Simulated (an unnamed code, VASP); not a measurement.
**InAg2: VASP beside the unnamed code**

```
In Ag
1.0
     3.12337    0.00000    0.00000
    -1.56169    2.70492    0.00000
     0.00000    0.00000    7.14715
In Ag
1 2
Direct
  0.00000 0.00000 0.00000
  0.33333 0.66667 0.34051
  0.66667 0.33333 0.65949
```

Alike in both runs: functional PBE; k mesh 18 × 18 × 8; occupations gaussian, width 0.1 eV; no spin polarisation.

The unnamed code relaxed the structure, and its values are those at the end. VASP's run is a single point on that final structure, the one shown.

|  | VASP | unnamed code |
| --- | --- | --- |
| version | VASP 6.6.1 | unnamed code |
| potentials or method | VASP PAW PBE potentials, release 64 (In_d, Ag) | scalar-relativistic, plane waves, PAW |
| plane-wave cutoff (eV) | 520 | 420 |
| valence electrons in the cell | 35 | 51 |

VASP gave:

```
gap on the k mesh at the Fermi level (eV) : none
pressure (GPa)                            : 0.0
rms of the force components (eV/Å)        : 0.004
```

**Question.** What did the unnamed code give for the same quantities?

**Answer.** gap on the k mesh at the Fermi level (eV): none; pressure (GPa): 0.0; rms of the force components (eV/Å): 0.000.

A gap of «none» marks a metal or a gap that the smearing closes. The functional is the same, so the differences come from potentials, cutoffs and numerics. VASP's potentials hold 35 valence electrons a cell and the unnamed code's 51, so a difference there can come from the potentials and not from the codes.

How long it took:

- unnamed code: 6.0 min of wall time on 1 thread of an Intel Xeon at 2.5 GHz (Skylake/Cascade Lake), started by `dft run input.yaml --threads 1 --pin off --max-ram 2560MiB --backend cpu --events-out ev --progress --plain --runs-dir out`.

Each time is that of a single run on a host shared with other jobs, which can slow it. The unnamed code's time covers its whole relaxation, of 7 steps. The unnamed code was a development build.
